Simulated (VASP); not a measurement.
**NaLaTe2: single point with PBE**

NaLaTe2:

```
Na Te La
1.0
    -3.23454    3.23454    6.64580
     3.23454   -3.23454    6.64580
     3.23454    3.23454   -6.64580
Na Te La
2 4 2
Direct
  0.75000 0.25000 0.50000
  0.00000 0.00000 0.00000
  0.49223 0.99223 0.50000
  0.74223 0.74223 0.00000
  0.00777 0.50777 0.50000
  0.25777 0.25777 0.00000
  0.25000 0.75000 0.50000
  0.50000 0.50000 0.00000
```

* Program: VASP 6.6.1
* Task: single point
* Functional: PBE
* Potentials or basis: VASP PAW PBE potentials, release 64 (Na_pv, Te, La)
* Cutoff: 520 eV
* k mesh: 6 × 6 × 6
* Occupations: fermi-dirac, width 0.02 eV
* Spin: no spin polarisation

| Property | Result |
| --- | --- |
| Pressure | 0.1 GPa |
| Largest force | 0.022 eV/Å |
| Band gap on the k mesh | 1.45 eV |

Forces on the atoms (eV/Å):
```
Na   0.000  0.000  0.000
Na   0.000  0.000  0.000
Te   0.000  0.000 -0.022
Te   0.000  0.000 -0.022
Te   0.000  0.000  0.022
Te   0.000  0.000  0.022
La   0.000  0.000  0.000
La   0.000  0.000  0.000
```

Levels at points of the mesh, in eV from the valence-band top:
| k point | band 28 | band 29 | band 30 | band 31 | band 32 | band 33 |
| --- | --- | --- | --- | --- | --- | --- |
| (0.00, 0.00, 0.00) | -0.05 | -0.05 | 0.00 | 1.45 | 2.10 | 2.10 |
| (0.50, 0.00, 0.00) | -0.53 | -0.48 | -0.22 | 1.94 | 2.38 | 2.40 |
| (0.50, 0.50, 0.00) | -1.12 | -0.02 | -0.02 | 2.39 | 2.39 | 2.43 |
| (0.50, 0.50, 0.50) | -0.62 | -0.38 | -0.38 | 1.58 | 1.58 | 1.90 |

Wall time 10 min on 1 thread of Intel(R) Xeon(R) Processor (Emerald Rapids) (shared host), peak memory 0.71 GiB.

Caveat: spin-orbit coupling is left out, which moves the levels of the heavy elements. A k mesh can miss the band edges.
